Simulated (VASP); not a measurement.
**Cr: single point with LDA**

The system is Cr.

```xyz
2
Lattice="2.5298 0.0000 0.0000 -1.2649 2.1909 0.0000 0.0000 0.0000 4.5127" Properties=species:S:1:pos:R:3 pbc="T T T"
Cr    0.0000    1.4606    1.1282
Cr    1.2649    0.7303    3.3845
```

This cell differs from its parent crystal: volume scaled by 1.12.

```
Program             : VASP 6.6.1
Task                : single point
Functional          : LDA
Potentials or basis : VASP PAW LDA potentials, release 64 (Cr_pv)
Cutoff              : 520 eV
k mesh              : 17 × 17 × 8
Occupations         : fermi-dirac, width 0.1 eV
Spin                : no spin polarisation
```

```yaml
Pressure: -24.5 GPa
Band_gap_on_the_k_mesh: zero (band 12 reaches 10.39 eV, above the bottom of band 13 at 9.22 eV)
```

Stress tensor (GPa, compression positive):
```
-25.29   0.00   0.00
  0.00 -25.29   0.00
  0.00   0.00 -22.83
```

Levels at points of the mesh, in eV from the Fermi level:
```
           k point  band 9  band 10  band 11  band 12  band 13  band 14  band 15  band 16
(0.00, 0.00, 0.00)   -1.09    -0.32    -0.32    -0.15    -0.01    -0.01     0.96     0.96
(0.00, 0.00, 0.50)   -1.46    -1.46    -0.30    -0.30    -0.30    -0.30     1.65     1.65
```

It took 51 s on 1 thread of Intel(R) Xeon(R) Platinum 8488C (Sapphire Rapids), with other jobs on the host, peak memory 0.17 GiB.

Caveat: the run has no spin polarisation. Spin polarisation is off, so any magnetic state and its effect on volume and gap are missing.
